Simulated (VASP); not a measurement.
# SnSe2 (P-3m1) in VASP: a series of runs

Aim: see how the results for SnSe2 move with the level of theory and the settings. Levels: PBE, PBE+D3(BJ). Tasks: single point, relaxation of shape and atoms at fixed volume.

Everything below comes from runs of VASP 6.6.1. Logs are shortened: lines on timing, memory, paths and dates and some standing lists are left out, and cuts for length are marked.

## (1) The cell of the first run

It takes space group P-3m1 (No. 164, trigonal). The conventional cell has a = 3.839 Å, b = 3.839 Å, c = 6.047 Å, α = 90.00°, β = 90.00°, γ = 120.00°. Sn (site symmetry -3m) has 6 Se at 2.73 Å within 3.6 Å. Se (site symmetry 3m) has 3 Sn at 2.73 Å and 12 Se at 3.62 to 3.88 Å within 3.9 Å.

## (2) Single point, PBE

The input, INCAR:

```
SYSTEM = SnSe2
ALGO = Normal
EDIFF = 1E-6
ENCUT = 500
GGA = PE
GGA_COMPAT = .False.
ISIF = 2
ISMEAR = 0
LASPH = .True.
LCHARG = .False.
LREAL = .False.
LWAVE = .False.
NBANDS = 20
NELM = 120
PREC = Accurate
SIGMA = 0.05
```

The input, KPOINTS:

```
k-points
0
Gamma
  8 8 4
  0 0 0
```

The input, POSCAR:

```
SnSe2
1.0
    3.8393021242      0.0000000000      0.0000000000
   -1.9196510621      3.3249331724      0.0000000000
    0.0000000000      0.0000000000      6.0468501552
Sn Se
1 2
Direct
    0.0000000000      0.0000000000      0.0000000000
    0.3333333333      0.6666666667      0.2638113996
    0.6666666667      0.3333333333      0.7361886004
```

Potentials or basis: VASP PAW PBE potentials, release 64 (Sn_d, Se).

Started as:

```console
$ cat potpaw_PBE.64/Sn_d/POTCAR potpaw_PBE.64/Se/POTCAR > POTCAR
$ mpirun -np 1 vasp_std > vasp.out
```

OUTCAR:

```text
SYSTEM = SnSe2
   EDIFF = 1E-6
   ENCUT = 500
   GGA = PE
   ISIF = 2
   ISMEAR = 0
   LASPH = .True.
   LREAL = .False.
   NELM = 120
   PREC = Accurate

 ion  position               nearest neighbor table
   1  0.000  0.000  0.000-   2 2.73   3 2.73   3 2.73   2 2.73   3 2.73   2 2.73
   2  0.333  0.667  0.264-   1 2.73   1 2.73   1 2.73
   3  0.667  0.333  0.736-   1 2.73   1 2.73   1 2.73

  LATTYP: Found a hexagonal cell.
 ALAT       =     3.8393021242
 C/A-ratio  =     1.5749867970

  Lattice vectors:

 A1 = (   3.8393021242,   0.0000000000,   0.0000000000)
 A2 = (  -1.9196510621,   3.3249331724,   0.0000000000)
 A3 = (   0.0000000000,   0.0000000000,   6.0468501552)

Analysis of symmetry for initial positions (statically):
=====================================================================
 Subroutine PRICEL returns:
 Original cell was already a primitive cell.

 Routine SETGRP: Setting up the symmetry group for a
 hexagonal supercell.

 Subroutine GETGRP returns: Found 12 space group operations
 (whereof 12 operations were pure point group operations)
 out of a pool of 24 trial point group operations.

The static configuration has the point symmetry D_3d.

Analysis of symmetry for dynamics (positions and initial velocities):
=====================================================================
 Subroutine PRICEL returns:
 Original cell was already a primitive cell.

 Routine SETGRP: Setting up the symmetry group for a
 hexagonal supercell.

 Subroutine GETGRP returns: Found 12 space group operations
 (whereof 12 operations were pure point group operations)
 out of a pool of 24 trial point group operations.

The dynamic configuration has the point symmetry D_3d.

 Subroutine INISYM returns: Found 12 space group operations
 (whereof 12 operations are pure point group operations),
 and found     1 'primitive' translations

----------------------------------------------------------------------------------------

                                     Primitive cell

  volume of cell :      77.1906

  direct lattice vectors                    reciprocal lattice vectors
     3.839302124  0.000000000  0.000000000     0.260464003  0.150378962  0.000000000
    -1.919651062  3.324933172  0.000000000     0.000000000  0.300757924  0.000000000
     0.000000000  0.000000000  6.046850155     0.000000000  0.000000000  0.165375356

  length of vectors
     3.839302124  3.839302124  6.046850155     0.300757924  0.300757924  0.165375356

  position of ions in fractional coordinates (direct lattice)
     0.000000000  0.000000000  0.000000000
     0.333333333  0.666666667  0.263811400
     0.666666667  0.333333333  0.736188600

  ion indices of the primitive-cell ions
   primitive index   ion index
                 1           1
                 2           2
                 3           3

----------------------------------------------------------------------------------------

 KPOINTS: k-points

Automatic generation of k-mesh.
 Grid dimensions read from file:
 generate k-points for:    8    8    4

 Generating k-lattice:

  Cartesian coordinates                     Fractional coordinates (reciprocal lattice)
     0.032558000  0.018797370  0.000000000     0.125000000  0.000000000  0.000000000
     0.000000000  0.037594741  0.000000000     0.000000000  0.125000000  0.000000000
     0.000000000  0.000000000  0.041343839     0.000000000  0.000000000  0.250000000

  Length of vectors
     0.037594741  0.037594741  0.041343839

  Shift w.r.t. Gamma in fractional coordinates (k-lattice)
     0.000000000  0.000000000  0.000000000

 Subroutine IBZKPT returns following result:
 ===========================================

 Found     35 irreducible k-points:

 Following reciprocal coordinates:
            Coordinates               Weight
  0.000000  0.000000  0.000000      1.000000
  0.125000  0.000000  0.000000      6.000000
  0.250000  0.000000  0.000000      6.000000
  0.375000  0.000000  0.000000      6.000000
  0.500000  0.000000  0.000000      3.000000
  0.125000  0.125000  0.000000      6.000000
[... 16 lines left out ...]
 -0.125000  0.500000  0.250000     12.000000
  0.250000  0.250000  0.250000     12.000000
 [... further k-points ...]
   k-points           NKPTS =     35   k-points in BZ     NKDIM =     35   number of bands    NBANDS=     20
   number of dos      NEDOS =    301   number of ions     NIONS =      3
   total plane-waves  NPLWV =  37632
   dimension x,y,z NGX =    28 NGY =   28 NGZ =   48
   dimension x,y,z NGXF=    56 NGYF=   56 NGZF=   96
   ions per type =               1   2
   NGX,Y,Z   is equivalent  to a cutoff of  12.12, 12.12, 13.20 a.u.
   NGXF,Y,Z  is equivalent  to a cutoff of  24.25, 24.25, 26.39 a.u.
 SYSTEM =  SnSe2
   PREC   = accura    normal or accurate (medium, high low for compatibility)
   ISTART =      0    job   : 0-new  1-cont  2-samecut
   ICHARG =      2    charge: 1-file 2-atom 10-const
   ISPIN  =      1    spin polarized calculation?
   LNONCOLLINEAR =      F non collinear calculations
   LSORBIT =      F    spin-orbit coupling
   LASPH  =      T    aspherical Exc in radial PAW
   ENCUT  =  500.0 eV  36.75 Ry    6.06 a.u.   7.00  7.00 11.02*2*pi/ulx,y,z
   NELM   =    120;   NELMIN=  2; NELMDL= -5     # of ELM steps
   EDIFF  = 0.1E-05   stopping-criterion for ELM
   LREAL  =      F    real-space projection
   EDIFFG = 0.1E-04   stopping-criterion for IOM
   NSW    =      0    number of steps for IOM
   IBRION =     -1    ionic relax: 0-MD 1-quasi-New 2-CG
   NFREE  =      0    steps in history (QN), initial steepest desc. (CG)
   ISIF   =      2    stress and relaxation
   ISYM   =      2    0-nonsym 1-usesym 2-fastsym
   POTIM  = 0.5000    time-step for ionic-motion
   TEBEG  =    0.0;   TEEND  =   0.0 temperature during run
   PSTRESS=    0.0 pullay stress
   NELECT =      26.0000    total number of electrons
   NUPDOWN=      -1.0000    fix difference up-down
   EMIN   =  10.00;   EMAX   =-10.00  energy-range for DOS
   EFERMI =   0.00;   METHOD = LEGACY
   ISMEAR =     0;   SIGMA  =   0.05  broadening in eV -4-tet -1-fermi 0-gaus
   EFERMI_NEDOS =   21; number of points for ismear=-14 and -15
   IALGO  =     38    algorithm
   IMIX   =      4    mixing-type and parameters
     AMIX     =   0.40;   BMIX     =  1.00
     AMIX_MAG =   1.60;   BMIX_MAG =  1.00
  volume/ion in A,a.u.               =      25.73       173.64
  Fermi-wavevector in a.u.,A,eV,Ry     =   1.139054  2.152501 17.652811  1.297445
  Thomas-Fermi vector in A             =   2.275758
   LORBIT       =      0    0 simple, 1 ext, 2 COOP (PROOUT), +10 PAW based schemes
   GGA     = PE    functional components
   LHFCALC =     F    Hartree Fock is set to
   AEXX    =    0.0000 exact exchange contribution
   IVDW    =     0    specifies the selected vdW correction
   LEPSILON=     F    determine dielectric tensor
   LRPA    =     F    only Hartree local field effects (RPA)
 non-spin polarized calculation
 Gauss-broadening in eV      SIGMA  =   0.05
  energy-cutoff  :      500.00
  volume of cell :       77.19
 maximum number of plane-waves:      1976
   NGX = 13   NGY = 13   NGZ = 23

 number of electron      26.0000016 magnetization

 Free energy of the ion-electron system (eV)
  ---------------------------------------------------
  ext. energy  EPLUGINS =         0.00000000
  ---------------------------------------------------
  free energy    TOTEN  =       -11.81183523 eV

  energy without entropy =      -11.81183523  energy(sigma->0) =      -11.81183523

 E-fermi :   4.5580     XC(G=0):  -9.5297

 val. band max:        4.2993727173   @ k =   0.1250   0.0000   0.0000
 cond. band min:       4.9084502412   @ k =   0.5000   0.0000   0.2500
 fundamental gap:      0.6090775240
 Fermi energy:         4.5580087616

 k-point     1 :       0.0000    0.0000    0.0000
  band No.  band energies     occupation
      1     -17.0391      2.00000
      2     -17.0391      2.00000
      3     -17.0050      2.00000
      4     -16.9939      2.00000
      5     -16.9939      2.00000
      6      -9.5587      2.00000
[... 12 lines left out ...]
     19      13.2306      0.00000
     20      13.2306      0.00000

 k-point     2 :       0.1250    0.0000    0.0000
  band No.  band energies     occupation
      1     -17.0448      2.00000
      2     -17.0338      2.00000
      3     -17.0014      2.00000
      4     -16.9971      2.00000
      5     -16.9934      2.00000
      6      -9.4109      2.00000
[... 12 lines left out ...]
     19      12.4768      0.00000
     20      13.3330      0.00000

 k-point     3 :       0.2500    0.0000    0.0000
  band No.  band energies     occupation
      1     -17.0610      2.00000
      2     -17.0238      2.00000
      3     -17.0063      2.00000
      4     -16.9894      2.00000
      5     -16.9892      2.00000
      6      -8.9926      2.00000
[... 12 lines left out ...]
     19      12.4029      0.00000
     20      13.8544      0.00000

 k-point     4 :       0.3750    0.0000    0.0000
  band No.  band energies     occupation
      1     -17.0787      2.00000
      2     -17.0190      2.00000
      3     -17.0131      2.00000
      4     -16.9801      2.00000
      5     -16.9778      2.00000
      6      -8.4100      2.00000
[... 12 lines left out ...]
     19      13.6476      0.00000
     20      14.6150      0.00000

 k-point     5 :       0.5000    0.0000    0.0000
  band No.  band energies     occupation
      1     -17.0862      2.00000
      2     -17.0183      2.00000
      3     -17.0157      2.00000
      4     -16.9749      2.00000
      5     -16.9730      2.00000
      6      -8.0210      2.00000
[... 12 lines left out ...]
     19      14.3489      0.00000
     20      15.2879      0.00000
[... 353 lines left out ...]
      6      -8.5217      2.00000
[... 12 lines left out ...]
     19      11.7882      0.00000
     20      13.5074      0.00000

 k-point    22 :       0.3750    0.1250    0.2500
  band No.  band energies     occupation
      1     -17.0783      2.00000
      2     -17.0247      2.00000
      3     -17.0112      2.00000
      4     -16.9809      2.00000
      5     -16.9734      2.00000
      6      -7.9990      2.00000
[... 12 lines left out ...]
     19      13.7765      0.00000
     20      14.7577      0.00000

 k-point    23 :      -0.1250    0.5000    0.2500
  band No.  band energies     occupation
      1     -17.0783      2.00000
      2     -17.0247      2.00000
      3     -17.0112      2.00000
      4     -16.9809      2.00000
      5     -16.9734      2.00000
      6      -8.0039      2.00000
[... 12 lines left out ...]
     19      13.2476      0.00000
     20      14.4396      0.00000

 k-point    24 :       0.2500    0.2500    0.2500
  band No.  band energies     occupation
      1     -17.0669      2.00000
      2     -17.0344      2.00000
      3     -17.0034      2.00000
      4     -16.9906      2.00000
      5     -16.9734      2.00000
      6      -8.0370      2.00000
[... 12 lines left out ...]
     19      11.7412      0.00000
     20      14.0203      0.00000

 [... further k-points ...]
[... 5 lines left out ...]
  --------------------------------------------------------------------------------------
  -------------------------------------------------------------------------------------
  Total        1.1046744      1.1046744      1.0693347     -0.0000000      0.0000000     -0.0000000
  in kB       22.9287530     22.9287530     22.1952391     -0.0000000      0.0000000     -0.0000000
  external PRESSURE =      22.6842484 kB  Pullay stress =       0.0000000 kB

 VOLUME and BASIS-vectors are now :
 -----------------------------------------------------------------------------
  energy-cutoff  :      500.00
  volume of cell :       77.19
      direct lattice vectors                 reciprocal lattice vectors
     3.839302124  0.000000000  0.000000000     0.260464003  0.150378962  0.000000000
    -1.919651062  3.324933172  0.000000000     0.000000000  0.300757924  0.000000000
     0.000000000  0.000000000  6.046850155     0.000000000  0.000000000  0.165375356

 POSITION                                       TOTAL-FORCE (eV/Angst)
 -----------------------------------------------------------------------------------
      0.00000      0.00000      0.00000        -0.000000      0.000000     -0.000000
     -0.00000      2.21662      1.59523        -0.000000     -0.000000      0.001708
      1.91965      1.10831      4.45162         0.000000      0.000000     -0.001708
 -----------------------------------------------------------------------------------
    total drift:                               -0.000000     -0.000000      0.000000

  FREE ENERGIE OF THE ION-ELECTRON SYSTEM (eV)
  ---------------------------------------------------
  free  energy   TOTEN  =       -11.8118352294 eV

  energy  without entropy=      -11.8118352294  energy(sigma->0) =      -11.81183523
```

Run time: 27 s. Hardware: 1 thread of Intel Xeon (Emerald Rapids), shared host; peak memory 0.21 GiB.

Results:

```
Free energy            : -11.8118 eV
Pressure               : 2.3 GPa
Band gap on the k mesh : 0.61 eV (least direct gap 0.86 eV)
```

Caveat: semilocal functionals underestimate gaps, and a narrow one can read as zero; spin-orbit coupling is left out, which moves the levels of the heavy elements; this functional lacks dispersion, which binds layers or chains, so the pressure and a relaxed spacing across them are unreliable.

## (3) Relaxation of shape and atoms at fixed volume, PBE

The input, INCAR:

```
SYSTEM = SnSe2
ALGO = Normal ; EDIFF = 1E-7
EDIFFG = -0.015 ; ENCUT = 500
GGA = PE ; GGA_COMPAT = .FALSE.
IBRION = 2 ; ISIF = 4
ISMEAR = 0 ; LASPH = .TRUE.
LCHARG = .FALSE. ; LREAL = .FALSE.
LWAVE = .FALSE. ; NELM = 120
NELMIN = 4 ; NSW = 60
PREC = Accurate ; SIGMA = 0.05
```

The input, KPOINTS:

```
k-points
0
G
  8 8 4
  0 0 0
```

The input, POSCAR:

```
SnSe2
1.0
    3.8087387106      0.0000000000      0.0000000000
   -1.9043693553      3.2984644798      0.0000000000
    0.0000000000      0.0000000000      6.1442860334
Sn Se
1 2
Direct
    0.0000000000      0.0000000000      0.0000000000
    0.3333333333      0.6666666667      0.2520000000
    0.6666666667      0.3333333333      0.7480000000
```

Potentials or basis: VASP PAW PBE potentials, release 64 (Sn_d, Se).

Started as:

```console
$ cat potpaw_PBE.64/Sn_d/POTCAR potpaw_PBE.64/Se/POTCAR > POTCAR
$ mpirun -np 1 vasp_std > vasp.out
```

Run time: 2.9 min. Hardware: 1 thread of Intel Xeon (Emerald Rapids), shared host; peak memory 0.21 GiB.

The run converged. Its results:

```yaml
Free_energy: -11.8119 eV
Energy_gained_by_relaxing: 12.9 meV/atom
Ionic_steps: 7
Pressure_after_relaxing: 2.2 GPa
Band_gap_on_the_k_mesh: 0.60 eV (least direct gap 0.84 eV)
```

Forces on the atoms (eV/Å):
```
Sn   0.000  0.000  0.000
Se   0.000  0.000 -0.002
Se   0.000  0.000  0.002
```

Step by step:
```tsv
step	energy change (eV)	largest force (eV/Å)	pressure (GPa)	volume (Å³)
1	0.0000	0.5951	4.87	77.19
2	-0.0249	0.2570	3.78	77.19
3	-0.0291	0.0551	3.14	77.19
4	-0.0340	0.0479	2.88	77.19
5	-0.0386	0.0314	2.34	77.19
6	-0.0386	0.0304	2.32	77.19
7	-0.0387	0.0022	2.21	77.19
```

Final structure:
```cif
data_structure
_symmetry_space_group_name_H-M 'P 1'
_symmetry_Int_Tables_number 1
_cell_length_a 3.8418
_cell_length_b 3.8418
_cell_length_c 6.0390
_cell_angle_alpha 90.000
_cell_angle_beta 90.000
_cell_angle_gamma 120.000
_cell_volume 77.19
loop_
_atom_site_label
_atom_site_type_symbol
_atom_site_fract_x
_atom_site_fract_y
_atom_site_fract_z
_atom_site_occupancy
Sn1 Sn 0.00000 0.00000 0.00000 1
Se1 Se 0.33333 0.66667 0.26407 1
Se2 Se 0.66667 0.33333 0.73593 1
```

Levels at points of the mesh, in eV from the valence-band top:
```csv
k point,band 9,band 10,band 11,band 12,band 13,band 14,band 15,band 16,band 17
"(0.00, 0.00, 0.00)",-0.67,-0.67,-0.49,-0.49,-0.09,0.75,2.96,4.52,4.52
"(0.50, 0.00, 0.00)",-4.30,-3.16,-2.60,-1.60,-0.33,1.14,3.55,4.96,5.08
"(0.00, 0.00, 0.50)",-2.37,-0.83,-0.83,-0.24,-0.24,2.41,2.82,4.16,4.16
"(0.50, 0.00, 0.50)",-4.94,-2.33,-2.01,-1.04,-0.92,0.64,3.95,4.57,5.77
```

Caveat: semilocal functionals underestimate gaps, and a narrow one can read as zero; spin-orbit coupling is left out, which moves the levels of the heavy elements. A k mesh can miss the band edges.

## (4) Single point, PBE+D3(BJ)

The input, INCAR:

```
SYSTEM = SnSe2
ALGO = Normal ; EDIFF = 1E-6
ENCUT = 500 ; GGA = PE
GGA_COMPAT = .FALSE. ; ISIF = 2
ISMEAR = 0 ; IVDW = 12
LASPH = .TRUE. ; LCHARG = .FALSE.
LREAL = .FALSE. ; LWAVE = .FALSE.
NBANDS = 20 ; NELM = 120
PREC = Accurate ; SIGMA = 0.05
```

KPOINTS is that of step 3.

The input, POSCAR:

```
SnSe2
1.0
    3.8393021242      0.0000000000      0.0000000000
   -1.9196510621      3.3249331724      0.0000000000
    0.0000000000      0.0000000000      6.0468501552
Sn Se
1 2
Direct
    0.0000000000      0.0000000000      0.0000000000
    0.3333333333      0.6666666667      0.2638113996
    0.6666666667      0.3333333333      0.7361886004
```

Started as:

```console
$ cat potpaw_PBE.64/Sn_d/POTCAR potpaw_PBE.64/Se/POTCAR > POTCAR
$ mpirun -np 1 vasp_std > vasp.out
```

Run time: 27 s. Hardware: 1 thread of Intel Xeon 8481C, shared host; peak memory 0.22 GiB.

It converged, with:

- Free energy: -12.8966 eV
- Pressure: -0.1 GPa
- Largest force: 0.012 eV/Å
- Band gap on the k mesh: 0.61 eV (least direct gap 0.86 eV)
- Dispersion energy per atom: -0.362 eV

Forces in eV/Å, atoms in the order of the input:
```
Sn   0.000  0.000  0.000
Se   0.000  0.000  0.012
Se   0.000  0.000 -0.012
```

Stress tensor (GPa, compression positive):
```
-0.03  0.00  0.00
 0.00 -0.03  0.00
 0.00  0.00 -0.14
```

Levels at points of the mesh, in eV from the valence-band top:
```
           k point  band 9  band 10  band 11  band 12  band 13  band 14  band 15  band 16  band 17  band 18
(0.00, 0.00, 0.00)   -0.65    -0.65    -0.47    -0.47    -0.09     0.77     2.98     4.54     4.54     8.10
(0.50, 0.00, 0.00)   -4.30    -3.15    -2.59    -1.58    -0.33     1.15     3.56     4.98     5.09     6.84
(0.00, 0.00, 0.50)   -2.36    -0.81    -0.81    -0.23    -0.23     2.43     2.84     4.18     4.18     7.46
(0.50, 0.00, 0.50)   -4.93    -2.32    -2.01    -1.03    -0.90     0.65     3.96     4.58     5.77     6.00
```

Caveat: semilocal functionals underestimate gaps, and a narrow one can read as zero; spin-orbit coupling is left out, which moves the levels of the heavy elements. A k mesh can miss the band edges.

## (5) The runs side by side

```csv
task,level,cell,gap on the mesh (eV),pressure (GPa)
single point,PBE,"a = 3.839, b = 3.839, c = 6.047 Å, angles 90.0, 90.0, 120.0°, 3 atoms, atomic positions A",0.61,2.3
relaxation of shape and atoms at fixed volume,PBE,"relaxed from a = 3.809, b = 3.809, c = 6.144 Å, angles 90.0, 90.0, 120.0°, 3 atoms, atomic positions B",0.60,2.2
single point,PBE+D3(BJ),"a = 3.839, b = 3.839, c = 6.047 Å, angles 90.0, 90.0, 120.0°, 3 atoms, atomic positions A",0.61,-0.1
```

Alike in all rows: potentials or basis VASP PAW PBE potentials, release 64 (Sn_d, Se); no spin polarisation; k mesh 8 × 8 × 4; cutoff (eV) 500; smearing gaussian 0.05 eV.

Caveats: semilocal functionals underestimate gaps, and a narrow one can read as zero; spin-orbit coupling is left out, which moves the levels of the heavy elements; this functional lacks dispersion, which binds layers or chains, so the pressure and a relaxed spacing across them are unreliable (at least some runs).

Absolute energies hang on the potentials; compare differences alone.
